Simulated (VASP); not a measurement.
Input of a VASP 6.6.1 run:

The input POSCAR:

```
HfB2
1.0
    3.1359334819      0.0000000000      0.0000000000
   -1.5679667410      2.7157980599      0.0000000000
    0.0000000000      0.0000000000      3.4811284076
Hf B
1 2
Direct
    0.0000000000      0.0000000000      0.0000000000
    0.3333333333      0.6666666667      0.5000000000
    0.6666666667      0.3333333333      0.5000000000
```

File INCAR.step1:

```
  ALGO = Normal
  EDIFF = 1E-5
  ENCUT = 550
  GGA = PE
  GGA_COMPAT = False
  ISMEAR = 0
  LASPH = True
  LCHARG = False
  LREAL = False
  LWAVE = True
  NBANDS = 15
  NELM = 120
  PREC = Accurate
  SIGMA = 0.1
```

Contents of INCAR.step2:

```
  ALGO = Normal
  EDIFF = 1E-6
  ENCUT = 550
  GGA_COMPAT = False
  ISIF = 2
  ISMEAR = 0
  ISTART = 1
  LASPH = True
  LCHARG = False
  LMIXTAU = True
  LREAL = False
  LWAVE = False
  METAGGA = R2SCAN
  NBANDS = 15
  NELM = 120
  PREC = Accurate
  SIGMA = 0.1
```

Contents of KPOINTS:

```
k-points
0
Gamma
  15 15 12
```

Potentials or basis: VASP PAW PBE potentials, release 64 (Hf_pv, B).

Launch:

```sh
$ cat potpaw_PBE.64/Hf_pv/POTCAR potpaw_PBE.64/B/POTCAR > POTCAR
$ cp INCAR.step1 INCAR
$ mpirun -np 1 vasp_std > vasp.out
$ cp INCAR.step2 INCAR
$ mpirun -np 1 vasp_std > vasp.out
```

Question: What does it give for the band gap on the k mesh?

Answer: Zero (bands 8 and 9 overlap by 1.10 eV).

Question: Predict the pressure.

Answer: -0.7 GPa.

Stress tensor (GPa, compression positive):
```
-0.69  0.00  0.00
 0.00 -0.69  0.00
 0.00  0.00 -0.60
```

Caveat: the PAW data sets were made with another functional, which shifts forces and pressure a little; spin-orbit coupling is left out, which moves the levels of the heavy elements.

Time and hardware: the r2SCAN single point behind this (3 atoms in its input) took 7.7 min of wall time on one MPI rank of virtual AMD Turin. The host was shared with other jobs, which can slow a run.
